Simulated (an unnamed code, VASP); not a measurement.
LaScF2: VASP beside the unnamed code

```xyz
4
Lattice="3.7101 0.0000 0.0000 -1.8551 3.2131 0.0000 0.0000 0.0000 8.7034" Properties=species:S:1:pos:R:3 pbc="T T T"
La    0.0000    0.0000    4.3517
Sc    0.0000    0.0000    0.0000
F     0.0000    0.0000    1.9999
F     0.0000    0.0000    6.7034
```

Alike in both runs: task relaxation of cell and atoms; functional PBE; k mesh 12 × 12 × 6; occupations gaussian, width 0.1 eV; no spin polarisation.

|  | VASP | unnamed code |
| --- | --- | --- |
| version | VASP 6.6.1 | unnamed code |
| potentials or method | VASP PAW PBE potentials, release 64 (La, Sc_sv, F) | scalar-relativistic, plane waves, PAW |
| plane-wave cutoff (eV) | 600 | 420 |
| valence electrons in the cell | 36 | 36 |

|  | VASP | unnamed code | unnamed code less VASP |
| --- | --- | --- | --- |
| gap on the k mesh at the Fermi level, each at its own relaxed structure (eV) | none | none | - |
| relaxed volume (Å³/atom) | 25.49 | 25.65 | +0.154 |
| relaxed length of the cell vector where the two differ most in proportion (Å) | 3.679 | 3.691 | +0.0120 |

A gap of «none» marks a metal or a gap that the smearing closes.

Neither program's run includes spin-orbit coupling.

Run times:

- unnamed code: 98 s of wall time on 1 thread of an Intel Xeon at 2.5 GHz (Skylake/Cascade Lake), started by `dft run input.yaml --threads 1 --pin off --max-ram 2560MiB --backend cpu --events-out ev --progress --plain --runs-dir out`.

Each run was timed once on a shared host, so it is rough. The unnamed code's time covers its whole relaxation, of 4 steps. The unnamed code was a development build.
